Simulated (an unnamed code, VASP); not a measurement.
Two plane-wave programs on Ru

```xyz
2
Lattice="2.6741 0.0000 0.0000 -1.3370 2.3158 0.0000 0.0000 0.0000 4.2268" Properties=species:S:1:pos:R:3 pbc="T T T"
Ru    0.0000    1.5439    1.0567
Ru    1.3370    0.7719    3.1701
```

Alike in both runs: functional LDA; k mesh 18 × 18 × 10; occupations gaussian, width 0.1 eV; no spin polarisation.

The unnamed code relaxed the structure, and its values are those at the end. VASP's run is a single point on that final structure, the one shown.

|  | VASP | unnamed code |
| --- | --- | --- |
| version | VASP 6.6.1 | unnamed code |
| potentials or method | VASP PAW LDA potentials, release 64 (Ru_pv), cutoff 520 eV | scalar-relativistic, plane waves, PAW |
| valence electrons in the cell | 28 | 32 |

```csv
,VASP,unnamed code,unnamed code less VASP
gap on the k mesh at the Fermi level (eV),none,none,-
pressure (GPa),0.9,0.0,-0.94
```

LDA's correlation is that of Perdew and Zunger in VASP and of Perdew and Wang (1992) in the unnamed code. A gap of «none» marks a metal or a gap that the smearing closes. VASP's potentials hold 28 valence electrons a cell and the unnamed code's 32, so a difference there can come from the potentials and not from the codes.

Cost of the runs:

- unnamed code: 44 s of wall time on 1 thread of an Arm Neoverse N1, started by `dft run input.yaml --threads 1 --pin off --max-ram 2048MiB --backend cpu --events-out ev --progress --plain --runs-dir out`.

Each run was timed once on a shared host, so it is rough. The unnamed code's time covers its whole relaxation, of 4 steps. The unnamed code was a development build.
